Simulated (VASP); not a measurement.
# K7MgTa8O23 (a cell with a defect) in VASP: single point with r2SCAN

Aim: the single point of K7MgTa8O23 (a cell with a defect) with r2SCAN.

All numbers are computed with VASP 6.6.1; they aren't measurements. Logs are shortened: lines on timing, memory, paths and dates and some standing lists are left out, and cuts for length are marked.

### 1 The cell of the first run

The cell holds a defect, 39 atoms: a = 7.971 Å, b = 7.971 Å, c = 7.971 Å, α = 90.00°, β = 90.00°, γ = 90.00°.

### 2 Single point, r2SCAN

File POSCAR:

```
K7MgTa8O23
1.0
    7.9708780000      0.0000000000      0.0000000000
    0.0000000000      7.9708780000      0.0000000000
    0.0000000000      0.0000000000      7.9708780000
K Mg Ta O
7 1 8 23
Direct
    0.9990470000      0.0009720000      0.9979500000
    0.9979730000      0.9978130000      0.4975740000
    0.9964110000      0.4991420000      0.9979240000
    0.9969370000      0.5008740000      0.4984690000
    0.5004130000      0.9995080000      0.9979720000
    0.5027730000      0.0157830000      0.4999140000
    0.5032490000      0.5021110000      0.9971350000
    0.5007210000      0.6313780000      0.4981230000
    0.2574040000      0.2590310000      0.2543800000
    0.2455630000      0.2503170000      0.7424150000
    0.2465670000      0.7567780000      0.2447430000
    0.2464760000      0.7496440000      0.7531770000
    0.7554310000      0.2532940000      0.2482930000
    0.7450410000      0.2521010000      0.7480910000
    0.7531960000      0.7521110000      0.2451940000
    0.7534730000      0.7505490000      0.7519070000
    0.2452660000      0.2247120000      0.4995720000
    0.2518650000      0.7423030000      0.0004410000
    0.2607510000      0.7277430000      0.4986080000
    0.7485950000      0.2440200000      0.9995760000
    0.7494160000      0.2497380000      0.4990140000
    0.7469610000      0.7495040000      0.9994070000
    0.7377610000      0.7338570000      0.4990310000
    0.0022570000      0.2453030000      0.2448060000
    0.0001030000      0.2448280000      0.7520550000
    0.0003810000      0.7486060000      0.2496060000
    0.9995220000      0.7486280000      0.7466100000
    0.4983350000      0.2506430000      0.2431170000
    0.4965140000      0.2478510000      0.7529990000
    0.5001660000      0.7332800000      0.2619320000
    0.4994340000      0.7347140000      0.7341520000
    0.2545280000      0.9943260000      0.2504350000
    0.2519090000      0.9931110000      0.7554410000
    0.2483620000      0.4938400000      0.2449110000
    0.2457550000      0.4915390000      0.7598990000
    0.7476160000      0.9961770000      0.2547680000
    0.7470520000      0.9955870000      0.7467490000
    0.7541190000      0.4970060000      0.2486100000
    0.7524610000      0.4968140000      0.7534410000
```

File INCAR.step1:

```
SYSTEM = K7MgTa8O23
ALGO = Normal
EDIFF = 1E-5
ENCUT = 580
GGA = PE
GGA_COMPAT = .False.
ISMEAR = -1
ISYM = -1
LASPH = .True.
LCHARG = .False.
LREAL = Auto
LWAVE = .True.
NBANDS = 170
NELECT = 292.0
NELM = 120
PREC = Accurate
SIGMA = 0.05
```

File INCAR.step2:

```
SYSTEM = K7MgTa8O23
ALGO = Normal
EDIFF = 1E-6
ENCUT = 580
GGA_COMPAT = .False.
ISIF = 2
ISMEAR = -1
ISTART = 1
ISYM = -1
LASPH = .True.
LCHARG = .True.
LELF = .True.
LMIXTAU = .True.
LREAL = Auto
LVHAR = .True.
LWAVE = .False.
METAGGA = R2SCAN
NBANDS = 170
NELECT = 292.0
NELM = 120
PREC = Accurate
SIGMA = 0.05
```

File KPOINTS:

```
explicit points
1
Reciprocal
  0.25000000   0.25000000   0.25000000 1
```

Potentials or basis: VASP PAW PBE potentials, release 64 (K_sv, Mg, Ta_pv, O).

Started as:

```
> cat potpaw_PBE.64/K_sv/POTCAR potpaw_PBE.64/Mg/POTCAR potpaw_PBE.64/Ta_pv/POTCAR potpaw_PBE.64/O/POTCAR > POTCAR
> cp INCAR.step1 INCAR
> mpirun -np 1 vasp_std > vasp.out
> cp INCAR.step2 INCAR
> mpirun -np 1 vasp_std > vasp.out
```

OUTCAR:

```text
SYSTEM = K7MgTa8O23
   EDIFF = 1E-6
   ENCUT = 580
   ISIF = 2
   ISMEAR = -1
   ISTART = 1
   ISYM = -1
   LASPH = .True.
   LREAL = Auto
   METAGGA = R2SCAN
   NELECT = 292.0
   NELM = 120
   PREC = Accurate

 ion  position               nearest neighbor table
   1  0.999  0.001  0.998-  25 2.76  24 2.77  20 2.78  33 2.79  37 2.84  22 2.84  27 2.84  26 2.84
                            32 2.86  36 2.87  18 2.88  11 3.40  15 3.41  16 3.41  12 3.42  13 3.43
   2  0.998  0.998  0.498-  17 2.68  36 2.78  26 2.80  27 2.81  37 2.82  24 2.82  21 2.82  25 2.83
                            32 2.84  33 2.88  11 3.42  15 3.42  10 3.43  16 3.43  13 3.44  12 3.46
   3  0.996  0.499  0.998-  35 2.75  39 2.75  38 2.78  18 2.81  34 2.81  22 2.82  25 2.82  27 2.82
                            24 2.82  26 2.82  20 2.84  13 3.39  16 3.41  15 3.42  12 3.43  14 3.44
   4  0.997  0.501  0.498-  19 2.77  38 2.78  23 2.78  27 2.80  26 2.80  21 2.81  39 2.82  34 2.85
                            24 2.87  25 2.87  35 2.88  13 3.40  10 3.42  16 3.44   9 3.44  15 3.44
   5  0.500  1.000  0.998-  33 2.77  20 2.78  29 2.78  28 2.80  22 2.80  37 2.81  32 2.81  36 2.84
                            18 2.85  11 3.42  14 3.44  15 3.44  16 3.44  12 3.45  13 3.49   9 3.49
   6  0.503  0.016  0.500-  17 2.64  21 2.71  29 2.74  36 2.77  37 2.77  28 2.77  32 2.81  33 2.86
                             8 3.06  14 3.35   9 3.38  10 3.38  13 3.42  16 3.54  15 3.54  11 3.55
   7  0.503  0.502  0.997-  22 2.77  18 2.77  39 2.78  35 2.79  31 2.80  30 2.80  28 2.80  29 2.81
                            38 2.83  34 2.83  20 2.84  14 3.41  16 3.42   9 3.43  15 3.44  12 3.44
   8  0.501  0.631  0.498-  30 2.05  31 2.05  23 2.06  19 2.06  15 3.01  16 3.01  12 3.02  11 3.03
                             6 3.06
   9  0.257  0.259  0.254-  34 1.87  28 1.92  17 1.98  24 2.04  32 2.11   6 3.38   7 3.43   4 3.44
                             3 3.49   5 3.49   2 3.52   1 3.56
  10  0.246  0.250  0.742-  35 1.93  17 1.95  25 1.96  29 2.00  33 2.05   6 3.38   4 3.42   2 3.43
                             1 3.46   3 3.47   5 3.50   7 3.52
  11  0.247  0.757  0.245-  32 1.90  18 1.95  26 1.96  30 2.03  19 2.04  34 2.10   8 3.03   1 3.40
                             2 3.42   5 3.42   3 3.47   7 3.49   4 3.49   6 3.55
  12  0.246  0.750  0.753-  33 1.94  27 1.97  18 1.97  31 2.03  19 2.04  35 2.06   8 3.02   1 3.42
                             3 3.43   7 3.44   5 3.45   2 3.46   4 3.47   6 3.57
  13  0.755  0.253  0.248-  38 1.94  24 1.97  20 1.98  21 2.00  28 2.05  36 2.05   3 3.39   4 3.40
                             6 3.42   1 3.43   2 3.44   7 3.46   5 3.49
  14  0.745  0.252  0.748-  39 1.95  29 1.98  21 1.99  20 2.01  25 2.03  37 2.04   6 3.35   7 3.41
                             5 3.44   3 3.44   4 3.45   1 3.47   2 3.49
  15  0.753  0.752  0.245-  36 1.95  22 1.96  26 1.97  30 2.03  23 2.03  38 2.03   8 3.01   1 3.41
                             2 3.42   3 3.42   5 3.44   7 3.44   4 3.44   6 3.54
  16  0.753  0.751  0.752-  37 1.95  27 1.96  22 1.97  39 2.02  23 2.02  31 2.03   8 3.01   3 3.41
                             1 3.41   7 3.42   2 3.43   4 3.44   5 3.44   6 3.54
  17  0.245  0.225  0.500-  10 1.95   9 1.98   6 2.64   2 2.68
  18  0.252  0.742  0.000-  11 1.95  12 1.97   7 2.77   3 2.81   5 2.85   1 2.88
  19  0.261  0.728  0.499-  12 2.04  11 2.04   8 2.06   4 2.77
  20  0.749  0.244  1.000-  13 1.98  14 2.01   5 2.78   1 2.78   3 2.84   7 2.84
  21  0.749  0.250  0.499-  14 1.99  13 2.00   6 2.71   4 2.81   2 2.82
  22  0.747  0.750  0.999-  15 1.96  16 1.97   7 2.77   5 2.80   3 2.82   1 2.84
  23  0.738  0.734  0.499-  16 2.02  15 2.03   8 2.06   4 2.78
  24  0.002  0.245  0.245-  13 1.97   9 2.04   1 2.77   2 2.82   3 2.82   4 2.87
  25  0.000  0.245  0.752-  10 1.96  14 2.03   1 2.76   3 2.82   2 2.83   4 2.87
  26  0.000  0.749  0.250-  11 1.96  15 1.97   4 2.80   2 2.80   3 2.82   1 2.84
  27  1.000  0.749  0.747-  16 1.96  12 1.97   4 2.80   2 2.81   3 2.82   1 2.84
  28  0.498  0.251  0.243-   9 1.92  13 2.05   6 2.77   5 2.80   7 2.80
  29  0.497  0.248  0.753-  14 1.98  10 2.00   6 2.74   5 2.78   7 2.81
  30  0.500  0.733  0.262-  15 2.03  11 2.03   8 2.05   7 2.80
  31  0.499  0.735  0.734-  12 2.03  16 2.03   8 2.05   7 2.80
  32  0.255  0.994  0.250-  11 1.90   9 2.11   5 2.81   6 2.81   2 2.84   1 2.86
  33  0.252  0.993  0.755-  12 1.94  10 2.05   5 2.77   1 2.79   6 2.86   2 2.88
  34  0.248  0.494  0.245-   9 1.87  11 2.10   3 2.81   7 2.83   4 2.85
  35  0.246  0.492  0.760-  10 1.93  12 2.06   3 2.75   7 2.79   4 2.88
  36  0.748  0.996  0.255-  15 1.95  13 2.05   6 2.77   2 2.78   5 2.84   1 2.87
  37  0.747  0.996  0.747-  16 1.95  14 2.04   6 2.77   5 2.81   2 2.82   1 2.84
  38  0.754  0.497  0.249-  13 1.94  15 2.03   4 2.78   3 2.78   7 2.83
  39  0.752  0.497  0.753-  14 1.95  16 2.02   3 2.75   7 2.78   4 2.82

IMPORTANT INFORMATION: All symmetrisations will be switched off!
NOSYMM: (Re-)initialisation of all symmetry stuff for point group C_1.

----------------------------------------------------------------------------------------

                                     Primitive cell

  volume of cell :     506.4289

  direct lattice vectors                    reciprocal lattice vectors
     7.970878000  0.000000000  0.000000000     0.125456694  0.000000000  0.000000000
     0.000000000  7.970878000  0.000000000     0.000000000  0.125456694  0.000000000
     0.000000000  0.000000000  7.970878000     0.000000000  0.000000000  0.125456694

  length of vectors
     7.970878000  7.970878000  7.970878000     0.125456694  0.125456694  0.125456694

  position of ions in fractional coordinates (direct lattice)
     0.999047000  0.000972000  0.997950000
     0.997973000  0.997813000  0.497574000
     0.996411000  0.499142000  0.997924000
     0.996937000  0.500874000  0.498469000
     0.500413000  0.999508000  0.997972000
     0.502773000  0.015783000  0.499914000
[... 31 lines left out ...]
     0.754119000  0.497006000  0.248610000
     0.752461000  0.496814000  0.753441000

  ion indices of the primitive-cell ions
   primitive index   ion index
                 1           1
                 2           2
                 3           3
                 4           4
                 5           5
                 6           6
[... 31 lines left out ...]
                38          38
                39          39

----------------------------------------------------------------------------------------

 KPOINTS: explicit points

Read explicit list of k-points.

 Found      1 k-points:

 Following reciprocal coordinates:
            Coordinates               Weight
  0.250000  0.250000  0.250000      1.000000
   k-points           NKPTS =      1   k-points in BZ     NKDIM =      1   number of bands    NBANDS=    170
   number of dos      NEDOS =    301   number of ions     NIONS =     39
   total plane-waves  NPLWV = 262144
   dimension x,y,z NGX =    64 NGY =   64 NGZ =   64
   dimension x,y,z NGXF=   128 NGYF=  128 NGZF=  128
   ions per type =               7   1   8  23
   NGX,Y,Z   is equivalent  to a cutoff of  13.35, 13.35, 13.35 a.u.
   NGXF,Y,Z  is equivalent  to a cutoff of  26.70, 26.70, 26.70 a.u.
 SYSTEM =  K7MgTa8O23
   PREC   = accura    normal or accurate (medium, high low for compatibility)
   ISTART =      1    job   : 0-new  1-cont  2-samecut
   ICHARG =      0    charge: 1-file 2-atom 10-const
   ISPIN  =      1    spin polarized calculation?
   LNONCOLLINEAR =      F non collinear calculations
   LSORBIT =      F    spin-orbit coupling
   LASPH  =      T    aspherical Exc in radial PAW
   ENCUT  =  580.0 eV  42.63 Ry    6.53 a.u.  15.65 15.65 15.65*2*pi/ulx,y,z
   NELM   =    120;   NELMIN=  2; NELMDL=  0     # of ELM steps
   EDIFF  = 0.1E-05   stopping-criterion for ELM
   LREAL  =      T    real-space projection
   EDIFFG = 0.1E-04   stopping-criterion for IOM
   NSW    =      0    number of steps for IOM
   IBRION =     -1    ionic relax: 0-MD 1-quasi-New 2-CG
   NFREE  =      0    steps in history (QN), initial steepest desc. (CG)
   ISIF   =      2    stress and relaxation
   ISYM   =     -1    0-nonsym 1-usesym 2-fastsym
   POTIM  = 0.5000    time-step for ionic-motion
   TEBEG  =    0.0;   TEEND  =   0.0 temperature during run
   PSTRESS=    0.0 pullay stress
   NELECT =     292.0000    total number of electrons
   NUPDOWN=      -1.0000    fix difference up-down
   EMIN   =  10.00;   EMAX   =-10.00  energy-range for DOS
   EFERMI =   0.00;   METHOD = LEGACY
   ISMEAR =    -1;   SIGMA  =   0.05  broadening in eV -4-tet -1-fermi 0-gaus
   EFERMI_NEDOS =   21; number of points for ismear=-14 and -15
   IALGO  =     38    algorithm
   IMIX   =      4    mixing-type and parameters
     AMIX     =   0.40;   BMIX     =  1.00
     AMIX_MAG =   1.60;   BMIX_MAG =  1.00
  volume/ion in A,a.u.               =      12.99        87.63
  Fermi-wavevector in a.u.,A,eV,Ry     =   1.362583  2.574908 25.261016  1.856632
  Thomas-Fermi vector in A             =   2.489060
   LORBIT       =      0    0 simple, 1 ext, 2 COOP (PROOUT), +10 PAW based schemes
   METAGGA = R2SCAN    functional components
   LHFCALC =     F    Hartree Fock is set to
   AEXX    =    0.0000 exact exchange contribution
   IVDW    =     0    specifies the selected vdW correction
   LEPSILON=     F    determine dielectric tensor
   LRPA    =     F    only Hartree local field effects (RPA)
 non-spin polarized calculation
  energy-cutoff  :      580.00
  volume of cell :      506.43
 maximum number of plane-waves:     16056
 NGX is ok and might be reduce to    64

 number of electron     292.0000003 magnetization

 Free energy of the ion-electron system (eV)
  ---------------------------------------------------
  ext. energy  EPLUGINS =         0.00000000
  ---------------------------------------------------
  free energy    TOTEN  =      -676.26654057 eV

  energy without entropy =     -676.11556057  energy(sigma->0) =     -676.19105057

 E-fermi :   5.0555     XC(G=0): -11.4139

 val. band max:        5.0072263141   @ k =   0.2500   0.2500   0.2500
 cond. band min:       5.1447164485   @ k =   0.2500   0.2500   0.2500
 fundamental gap:      0.1374901343
 Fermi energy:         5.0554800088

 k-point     1 :       0.2500    0.2500    0.2500
  band No.  band energies     occupation
      1     -33.5603      2.00000
      2     -33.5187      2.00000
      3     -33.5138      2.00000
      4     -33.5031      2.00000
      5     -33.4789      2.00000
      6     -33.4700      2.00000
[... 150 lines left out ...]
    157       6.7833      0.00000
    158       6.8442      0.00000
 [bands above 158 left out]

------------------------ aborting loop because EDIFF is reached ----------------------------------------

  FORCE on cell =-STRESS in cart. coord.  units (eV):
  Direction    XX          YY          ZZ          XY          YZ          ZX
  --------------------------------------------------------------------------------------
  -------------------------------------------------------------------------------------
  Total       19.4765466     17.2905793     20.0234157     -1.1263453     -1.7889602     -2.2116250
  in kB       61.6174966     54.7018029     63.3476139     -3.5633923     -5.6596916     -6.9968665
  external PRESSURE =      59.8889712 kB  Pullay stress =       0.0000000 kB

 VOLUME and BASIS-vectors are now :
 -----------------------------------------------------------------------------
  energy-cutoff  :      580.00
  volume of cell :      506.43
      direct lattice vectors                 reciprocal lattice vectors
     7.970878000  0.000000000  0.000000000     0.125456694  0.000000000  0.000000000
     0.000000000  7.970878000  0.000000000     0.000000000  0.125456694  0.000000000
     0.000000000  0.000000000  7.970878000     0.000000000  0.000000000  0.125456694

 POSITION                                       TOTAL-FORCE (eV/Angst)
 -----------------------------------------------------------------------------------
      7.96328      0.00775      7.95454         0.007967      0.007230      0.030097
      7.95472      7.95345      3.96610        -0.020641     -0.020838      0.020481
      7.94227      3.97860      7.95433         0.018330     -0.020635      0.037155
      7.94646      3.99241      3.97324         0.018325     -0.034824      0.023082
      3.98873      7.96696      7.95471         0.001532     -0.022385      0.017102
      4.00754      0.12580      3.98475         0.007227     -0.074115     -0.020578
[... 31 lines left out ...]
      6.01099      3.96157      1.98164        -0.056831      0.071206     -0.036063
      5.99777      3.96004      6.00559        -0.048994      0.031360     -0.056389
 -----------------------------------------------------------------------------------
    total drift:                                0.005096     -0.020366     -0.001819

  FREE ENERGIE OF THE ION-ELECTRON SYSTEM (eV)
  ---------------------------------------------------
  free  energy   TOTEN  =      -676.2665405664 eV

  energy  without entropy=     -676.1155605744  energy(sigma->0) =     -676.19105057
```

Run time: 26 min. Hardware: 1 thread of Intel Xeon 8259CL, shared host; peak memory 0.7 GiB.

Results:

- Free energy: -676.2665 eV
- Largest force: 0.463 eV/Å

Forces in eV/Å, atoms in the order of the input:
```
K    0.008  0.007  0.030
K   -0.021 -0.021  0.020
K    0.018 -0.021  0.037
K    0.018 -0.035  0.023
K    0.002 -0.022  0.017
K    0.007 -0.074 -0.021
K   -0.007 -0.039  0.025
Mg   0.037  0.108 -0.018
Ta   0.014 -0.079 -0.456
Ta   0.032  0.015  0.397
Ta  -0.044  0.008 -0.024
Ta  -0.054  0.028  0.094
Ta   0.009 -0.066  0.040
Ta  -0.018 -0.064  0.016
Ta   0.060 -0.054 -0.011
Ta   0.063  0.000  0.112
O   -0.021  0.090  0.052
O    0.027  0.056 -0.064
O    0.180 -0.028  0.027
O    0.018  0.015 -0.042
O    0.022  0.015  0.006
O    0.012  0.028 -0.073
O   -0.124 -0.052 -0.006
O   -0.106  0.025  0.057
O   -0.022 -0.010  0.004
O   -0.008 -0.007  0.044
O    0.021 -0.018  0.011
O    0.080  0.001  0.039
O    0.045  0.037 -0.038
O   -0.030 -0.081  0.155
O   -0.033 -0.109 -0.096
O    0.001 -0.047 -0.027
O   -0.013 -0.040 -0.062
O   -0.003  0.133  0.020
O    0.012  0.065 -0.108
O   -0.041  0.056 -0.047
O   -0.037  0.076 -0.044
O   -0.057  0.071 -0.036
O   -0.049  0.031 -0.056
```

Levels at points of the mesh, in eV from the Fermi level:
| k point | band 142 | band 143 | band 144 | band 145 | band 146 | band 147 | band 148 | band 149 | band 150 | band 151 |
| --- | --- | --- | --- | --- | --- | --- | --- | --- | --- | --- |
| (0.25, 0.25, 0.25) | -4.01 | -3.97 | -3.92 | -0.70 | -0.05 | 0.09 | 0.12 | 0.16 | 0.25 | 0.33 |

Caveat: the cell carries a net charge on a neutralising background, which shifts energy and pressure; the cell is charged against a uniform background, so pressure and absolute levels hang on convention; the PAW data sets were made with another functional, which shifts forces and pressure a little; spin-orbit coupling is left out, which moves the levels of the heavy elements.
